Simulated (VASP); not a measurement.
# Pt (Fm-3m) in VASP: notebook

The runs below take Pt through single point, with LDA.

Program: VASP 6.6.1. These are calculated values, not measurements. Logs are shortened: lines on timing, memory, paths and dates and some standing lists are left out, and cuts for length are marked.

### 1 The cell of the first run

Symmetry: Fm-3m, No. 225, cubic system. Conventional cell: a = 3.893 Å, b = 3.893 Å, c = 3.893 Å, α = 90.00°, β = 90.00°, γ = 90.00°. Pt (site symmetry m-3m) has 12 Pt at 2.75 Å within 3.6 Å.

### 2 Single point, LDA

File INCAR:

```
SYSTEM = Pt
ALGO = Normal ; EDIFF = 1E-6
ENCUT = 500 ; GGA = CA
GGA_COMPAT = .False. ; ISIF = 2
ISMEAR = 0 ; LASPH = .True.
LCHARG = .False. ; LREAL = .False.
LWAVE = .False. ; NBANDS = 11
NELM = 120 ; PREC = Accurate
SIGMA = 0.1
```

File KPOINTS:

```
k-points
0
Gamma
  14 14 14
  0 0 0
```

File POSCAR:

```
Pt
1.0
    0.0000000000      1.9465761743      1.9465761743
    1.9465761743      0.0000000000      1.9465761743
    1.9465761743      1.9465761743      0.0000000000
Pt
1
Direct
    0.0000000000      0.0000000000      0.0000000000
```

Potentials or basis: VASP PAW LDA potentials, release 64 (Pt).

Launch:

```sh
$ cat potpaw_LDA.64/Pt/POTCAR > POTCAR
$ mpirun -np 1 vasp_std > vasp.out
```

OUTCAR:

```text
SYSTEM = Pt
   EDIFF = 1E-6
   ENCUT = 500
   GGA = CA
   ISIF = 2
   ISMEAR = 0
   LASPH = .True.
   LREAL = .False.
   NELM = 120
   PREC = Accurate

 ion  position               nearest neighbor table
   1  0.000  0.000  0.000-

  LATTYP: Found a face centered cubic cell.
 ALAT       =     3.8931523486

  Lattice vectors:

 A1 = (   0.0000000000,   1.9465761743,   1.9465761743)
 A2 = (   1.9465761743,   0.0000000000,   1.9465761743)
 A3 = (   1.9465761743,   1.9465761743,   0.0000000000)

Analysis of symmetry for initial positions (statically):
=====================================================================
 Subroutine PRICEL returns:
 Original cell was already a primitive cell.

 Routine SETGRP: Setting up the symmetry group for a
 face centered cubic supercell.

 Subroutine GETGRP returns: Found 48 space group operations
 (whereof 48 operations were pure point group operations)
 out of a pool of 48 trial point group operations.

The static configuration has the point symmetry O_h .

Analysis of symmetry for dynamics (positions and initial velocities):
=====================================================================
 Subroutine PRICEL returns:
 Original cell was already a primitive cell.

 Routine SETGRP: Setting up the symmetry group for a
 face centered cubic supercell.

 Subroutine GETGRP returns: Found 48 space group operations
 (whereof 48 operations were pure point group operations)
 out of a pool of 48 trial point group operations.

The dynamic configuration has the point symmetry O_h .

 Subroutine INISYM returns: Found 48 space group operations
 (whereof 48 operations are pure point group operations),
 and found     1 'primitive' translations

----------------------------------------------------------------------------------------

                                     Primitive cell

  volume of cell :      14.7518

  direct lattice vectors                    reciprocal lattice vectors
     0.000000000  1.946576174  1.946576174    -0.256861255  0.256861255  0.256861255
     1.946576174  0.000000000  1.946576174     0.256861255 -0.256861255  0.256861255
     1.946576174  1.946576174  0.000000000     0.256861255  0.256861255 -0.256861255

  length of vectors
     2.752874426  2.752874426  2.752874426     0.444896745  0.444896745  0.444896745

  position of ions in fractional coordinates (direct lattice)
     0.000000000  0.000000000  0.000000000

  ion indices of the primitive-cell ions
   primitive index   ion index
                 1           1

----------------------------------------------------------------------------------------

 KPOINTS: k-points

Automatic generation of k-mesh.
 Grid dimensions read from file:
 generate k-points for:   14   14   14

 Generating k-lattice:

  Cartesian coordinates                     Fractional coordinates (reciprocal lattice)
    -0.018347233  0.018347233  0.018347233     0.071428571  0.000000000  0.000000000
     0.018347233 -0.018347233  0.018347233     0.000000000  0.071428571  0.000000000
     0.018347233  0.018347233 -0.018347233     0.000000000  0.000000000  0.071428571

  Length of vectors
     0.031778339  0.031778339  0.031778339

  Shift w.r.t. Gamma in fractional coordinates (k-lattice)
     0.000000000  0.000000000  0.000000000

 Subroutine IBZKPT returns following result:
 ===========================================

 Found    104 irreducible k-points:

 Following reciprocal coordinates:
            Coordinates               Weight
  0.000000  0.000000  0.000000      1.000000
  0.071429  0.000000  0.000000      8.000000
  0.142857  0.000000  0.000000      8.000000
  0.214286  0.000000  0.000000      8.000000
  0.285714  0.000000  0.000000      8.000000
  0.357143  0.000000  0.000000      8.000000
[... 16 lines left out ...]
  0.214286  0.142857  0.000000     24.000000
  0.285714  0.142857  0.000000     24.000000
 [... further k-points ...]
   k-points           NKPTS =    104   k-points in BZ     NKDIM =    104   number of bands    NBANDS=     11
   number of dos      NEDOS =    301   number of ions     NIONS =      1
   total plane-waves  NPLWV =   8000
   dimension x,y,z NGX =    20 NGY =   20 NGZ =   20
   dimension x,y,z NGXF=    40 NGYF=   40 NGZF=   40
   ions per type =               1
   NGX,Y,Z   is equivalent  to a cutoff of  12.08, 12.08, 12.08 a.u.
   NGXF,Y,Z  is equivalent  to a cutoff of  24.16, 24.16, 24.16 a.u.
 SYSTEM =  Pt
   PREC   = accura    normal or accurate (medium, high low for compatibility)
   ISTART =      0    job   : 0-new  1-cont  2-samecut
   ICHARG =      2    charge: 1-file 2-atom 10-const
   ISPIN  =      1    spin polarized calculation?
   LNONCOLLINEAR =      F non collinear calculations
   LSORBIT =      F    spin-orbit coupling
   LASPH  =      T    aspherical Exc in radial PAW
   ENCUT  =  500.0 eV  36.75 Ry    6.06 a.u.   5.02  5.02  5.02*2*pi/ulx,y,z
   NELM   =    120;   NELMIN=  2; NELMDL= -5     # of ELM steps
   EDIFF  = 0.1E-05   stopping-criterion for ELM
   LREAL  =      F    real-space projection
   EDIFFG = 0.1E-04   stopping-criterion for IOM
   NSW    =      0    number of steps for IOM
   IBRION =     -1    ionic relax: 0-MD 1-quasi-New 2-CG
   NFREE  =      0    steps in history (QN), initial steepest desc. (CG)
   ISIF   =      2    stress and relaxation
   ISYM   =      2    0-nonsym 1-usesym 2-fastsym
   POTIM  = 0.5000    time-step for ionic-motion
   TEBEG  =    0.0;   TEEND  =   0.0 temperature during run
   PSTRESS=    0.0 pullay stress
   NELECT =      10.0000    total number of electrons
   NUPDOWN=      -1.0000    fix difference up-down
   EMIN   =  10.00;   EMAX   =-10.00  energy-range for DOS
   EFERMI =   0.00;   METHOD = LEGACY
   ISMEAR =     0;   SIGMA  =   0.10  broadening in eV -4-tet -1-fermi 0-gaus
   EFERMI_NEDOS =   21; number of points for ismear=-14 and -15
   IALGO  =     38    algorithm
   IMIX   =      4    mixing-type and parameters
     AMIX     =   0.40;   BMIX     =  1.00
     AMIX_MAG =   1.60;   BMIX_MAG =  1.00
  volume/ion in A,a.u.               =      14.75        99.55
  Fermi-wavevector in a.u.,A,eV,Ry     =   1.438114  2.717642 28.139202  2.068173
  Thomas-Fermi vector in A             =   2.557117
   LORBIT       =      0    0 simple, 1 ext, 2 COOP (PROOUT), +10 PAW based schemes
   GGA     = CA    functional components
   LHFCALC =     F    Hartree Fock is set to
   AEXX    =    0.0000 exact exchange contribution
   IVDW    =     0    specifies the selected vdW correction
   LEPSILON=     F    determine dielectric tensor
   LRPA    =     F    only Hartree local field effects (RPA)
 non-spin polarized calculation
 Gauss-broadening in eV      SIGMA  =   0.10
  energy-cutoff  :      500.00
  volume of cell :       14.75
 maximum number of plane-waves:       388
   NGX =  9   NGY =  9   NGZ =  9

 number of electron      10.0000000 magnetization

 Free energy of the ion-electron system (eV)
  ---------------------------------------------------
  ext. energy  EPLUGINS =         0.00000000
  ---------------------------------------------------
  free energy    TOTEN  =        -7.51700149 eV

  energy without entropy =       -7.50921988  energy(sigma->0) =       -7.51311068

 E-fermi :  11.5633     XC(G=0): -13.8156

 val. band max:       11.5487847482   @ k =   0.5000   0.3571   0.0714
 cond. band min:      11.5840120112   @ k =   0.4286   0.1429   0.0000
 fundamental gap:      0.0352272630
 Fermi energy:        11.5633227069

 k-point     1 :       0.0000    0.0000    0.0000
  band No.  band energies     occupation
      1       1.0787      2.00000
      2       7.6163      2.00000
      3       7.6163      2.00000
      4       7.6163      2.00000
      5       9.8927      2.00000
      6       9.8927      2.00000
      7      26.1284      0.00000
      8      31.1789      0.00000
      9      31.1789      0.00000
     10      31.1789      0.00000
     11      36.7134      0.00000

 k-point     2 :       0.0714    0.0000    0.0000
  band No.  band energies     occupation
      1       1.2883      2.00000
      2       7.5217      2.00000
      3       7.7000      2.00000
      4       7.7000      2.00000
      5       9.8452      2.00000
      6       9.8452      2.00000
      7      26.4605      0.00000
      8      30.1634      0.00000
      9      31.5081      0.00000
     10      31.5081      0.00000
     11      37.8362      0.00000

 k-point     3 :       0.1429    0.0000    0.0000
  band No.  band energies     occupation
      1       1.8831      2.00000
      2       7.3075      2.00000
      3       7.8957      2.00000
      4       7.8957      2.00000
      5       9.7736      2.00000
      6       9.7736      2.00000
      7      27.3007      0.00000
      8      28.2407      0.00000
      9      32.4471      0.00000
     10      32.4471      0.00000
     11      37.5963      0.00000

 k-point     4 :       0.2143    0.0000    0.0000
  band No.  band energies     occupation
      1       2.7305      2.00000
      2       7.1801      2.00000
      3       8.0251      2.00000
      4       8.0251      2.00000
      5       9.8837      2.00000
      6       9.8837      2.00000
      7      26.1228      0.00000
      8      28.0252      0.00000
      9      33.8149      0.00000
     10      33.8149      0.00000
     11      35.5246      0.00000
[... 239 lines left out ...]
 k-point    22 :       0.1429    0.1429    0.0000
  band No.  band energies     occupation
      1       2.1595      2.00000
      2       6.9357      2.00000
      3       8.1983      2.00000
      4       8.1983      2.00000
      5       9.1402      2.00000
      6      10.1838      2.00000
      7      27.8312      0.00000
      8      29.5926      0.00000
      9      31.1308      0.00000
     10      31.1308      0.00000
     11      39.1240      0.00000

 k-point    23 :       0.2143    0.1429    0.0000
  band No.  band energies     occupation
      1       2.8217      2.00000
      2       6.6515      2.00000
      3       8.3265      2.00000
      4       8.4713      2.00000
      5       9.0789      2.00000
      6      10.3518      2.00000
      7      28.1934      0.00000
      8      28.7288      0.00000
      9      30.9577      0.00000
     10      31.6406      0.00000
     11      36.6271      0.00000

 k-point    24 :       0.2857    0.1429    0.0000
  band No.  band energies     occupation
      1       3.6600      2.00000
      2       6.5100      2.00000
      3       7.9843      2.00000
      4       8.5831      2.00000
      5       9.7578      2.00000
      6      10.6889      2.00000
      7      25.9484      0.00000
      8      28.9887      0.00000
      9      30.6704      0.00000
     10      31.9747      0.00000
     11      36.1217      0.00000

 [... further k-points ...]

------------------------ aborting loop because EDIFF is reached ----------------------------------------

  FORCE on cell =-STRESS in cart. coord.  units (eV):
  Direction    XX          YY          ZZ          XY          YZ          ZX
  --------------------------------------------------------------------------------------
  -------------------------------------------------------------------------------------
  Total        0.0727462      0.0727462      0.0727462     -0.0000000     -0.0000000      0.0000000
  in kB        7.9009071      7.9009071      7.9009071     -0.0000000     -0.0000000      0.0000000
  external PRESSURE =       7.9009071 kB  Pullay stress =       0.0000000 kB

 VOLUME and BASIS-vectors are now :
 -----------------------------------------------------------------------------
  energy-cutoff  :      500.00
  volume of cell :       14.75
      direct lattice vectors                 reciprocal lattice vectors
     0.000000000  1.946576174  1.946576174    -0.256861255  0.256861255  0.256861255
     1.946576174  0.000000000  1.946576174     0.256861255 -0.256861255  0.256861255
     1.946576174  1.946576174  0.000000000     0.256861255  0.256861255 -0.256861255

 POSITION                                       TOTAL-FORCE (eV/Angst)
 -----------------------------------------------------------------------------------
      0.00000      0.00000      0.00000         0.000000      0.000000      0.000000
 -----------------------------------------------------------------------------------
    total drift:                                0.000000     -0.000000      0.000000

  FREE ENERGIE OF THE ION-ELECTRON SYSTEM (eV)
  ---------------------------------------------------
  free  energy   TOTEN  =        -7.5170014862 eV

  energy  without entropy=       -7.5092198784  energy(sigma->0) =       -7.51311068
```

It took 12 s on 1 thread of Intel Xeon 8481C, shared host; peak memory 0.13 GiB.

Results:

* Free energy: -7.5170 eV
* Pressure: 0.8 GPa
* Band gap on the k mesh: zero (bands 5 and 6 overlap by 2.32 eV)

Levels at points of the mesh, in eV from the Fermi level:
```csv
k point,band 2,band 3,band 4,band 5,band 6,band 7,band 8,band 9
"(0.00, 0.00, 0.00)",-3.95,-3.95,-3.95,-1.67,-1.67,14.57,19.62,19.62
"(0.50, 0.00, 0.00)",-4.00,-4.00,-0.56,0.06,0.06,6.01,14.14,19.06
"(0.50, 0.50, 0.00)",-6.88,0.04,0.52,0.52,1.73,9.12,11.42,11.42
```

Caveat: spin-orbit coupling is left out, which moves the levels of the heavy elements.

(Continued in part 2 of 2.)

The gap in the log of VASP goes by the Fermi energy; the results here count the filled bands.